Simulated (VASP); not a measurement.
Write the native input for VASP 6.6.1 that does the following.

* Task: single point
* Functional: PBEsol
* Potentials or basis: VASP PAW PBE potentials, release 64 (Cr_pv, O)
* Cutoff: 520 eV
* k mesh: 8 × 8 × 12
* Occupations: gaussian, width 0.1 eV
* Spin: collinear spin, ferromagnetic start
* Starting moments: [1.87, 1.87, 0.0, 0.0, 0.0, 0.0] μB
* Dipole correction: no
* Further INCAR settings: ALGO = Normal; EDIFF = 1e-06; NBANDS = 37

The structure of CrO2 lies in POSCAR:

```
CrO2
1.0
    4.2388856322      0.0000000000      0.0000000000
    0.0000000000      4.2388856322      0.0000000000
    0.0000000000      0.0000000000      2.8215205240
Cr O
2 4
Direct
    0.0000000000      0.0000000000      0.0000000000
    0.5000000000      0.5000000000      0.5000000000
    0.3018965316      0.3018965316      0.0000000000
    0.1981034684      0.8018965316      0.5000000000
    0.6981034684      0.6981034684      0.0000000000
    0.8018965316      0.1981034684      0.5000000000
```

One way to write it, as run:

INCAR

```
SYSTEM = CrO2
PREC = Accurate
ENCUT = 520
EDIFF = 1E-6
ISMEAR = 0
SIGMA = 0.1
LREAL = .False.
LASPH = .True.
NELM = 150
ALGO = Normal
ISIF = 2
LWAVE = .False.
LCHARG = .True.
ISPIN = 2
MAGMOM = 1.87 1.87 0 0 0 0
LORBIT = 11
LMAXMIX = 4
GGA = PS
LELF = .True.
LVHAR = .True.
NBANDS = 37
```

KPOINTS

```
Automatic mesh
0
Gamma
  8 8 12
  0 0 0
```

Potentials or basis: VASP PAW PBE potentials, release 64 (Cr_pv, O).

Command:

```console
$ cat potpaw_PBE.64/Cr_pv/POTCAR potpaw_PBE.64/O/POTCAR > POTCAR
$ mpirun -np 1 vasp_std > vasp.out
```

It gave:

```yaml
Pressure: 31.0 GPa
Largest_force: 0.024 eV/Å
Band_gap_on_the_k_mesh: zero (filled and empty bands overlap)
Net_moment: 4.00 μB per cell
Site_moments: Cr +2.00; O -0.03 μB
Valence_electrons_inside_the_program's_atomic_spheres: Cr 11.24; O 5.09
```

Caveat: the cell stands under pressure; the PAW data sets were made with another functional, which shifts forces and pressure a little; semilocal functionals often make such compounds metallic where correlation or magnetic order opens a gap, which also shifts bond lengths; the run started ferromagnetic, and an antiferromagnetic order may lie lower in energy.

Wall time 4.1 min on 1 thread of Intel(R) Xeon(R) Processor (Emerald Rapids), on a shared host, peak memory 0.38 GiB.
